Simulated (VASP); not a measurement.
Here is a VASP 6.6.1 calculation.

Contents of INCAR:

```
PREC = Accurate ; ENCUT = 600
EDIFF = 1E-6 ; ISMEAR = 0
SIGMA = 0.1 ; LREAL = F
LASPH = T ; NELM = 120
ALGO = Normal ; ISIF = 2
LWAVE = F ; LCHARG = F
GGA = PE ; NBANDS = 20
GGA_COMPAT = F
```

File KPOINTS:

```
regular mesh
0
Gamma
  6 6 4
```

POSCAR

```
Mg3C
1.0
    5.7021741371      0.0000000000      0.0000000000
   -2.8510870685      4.9382276595      0.0000000000
    0.0000000000      0.0000000000      4.5768745466
Mg C
6 2
Direct
    0.8330000000      0.6660000000      0.2500000000
    0.1670000000      0.8330000000      0.7500000000
    0.3340000000      0.1670000000      0.2500000000
    0.1670000000      0.3340000000      0.7500000000
    0.8330000000      0.1670000000      0.2500000000
    0.6660000000      0.8330000000      0.7500000000
    0.3333333333      0.6666666667      0.2500000000
    0.6666666667      0.3333333333      0.7500000000
```

Potentials or basis: VASP PAW PBE potentials, release 64 (Mg, C).

The run is started by

```console
$ cat potpaw_PBE.64/Mg/POTCAR potpaw_PBE.64/C/POTCAR > POTCAR
$ mpirun -np 1 vasp_std > vasp.out
```

Predict the pressure.

-1.8 GPa.

Predict the band gap on the k mesh.

zero (bands 10 and 11 overlap by 0.63 eV).

Estimate the largest force.

0.900 eV/Å.

Forces on the atoms (eV/Å):
```
Mg   0.000 -0.900  0.000
Mg   0.780 -0.450  0.000
Mg   0.780  0.450  0.000
Mg   0.000  0.900  0.000
Mg  -0.780  0.450  0.000
Mg  -0.780 -0.450  0.000
C    0.000  0.000  0.000
C    0.000  0.000  0.000
```

Cost: the PBE single point behind this (8 atoms in its input) took 66 s of wall time on one MPI rank of Intel Xeon 8481C. The host was shared with other jobs.
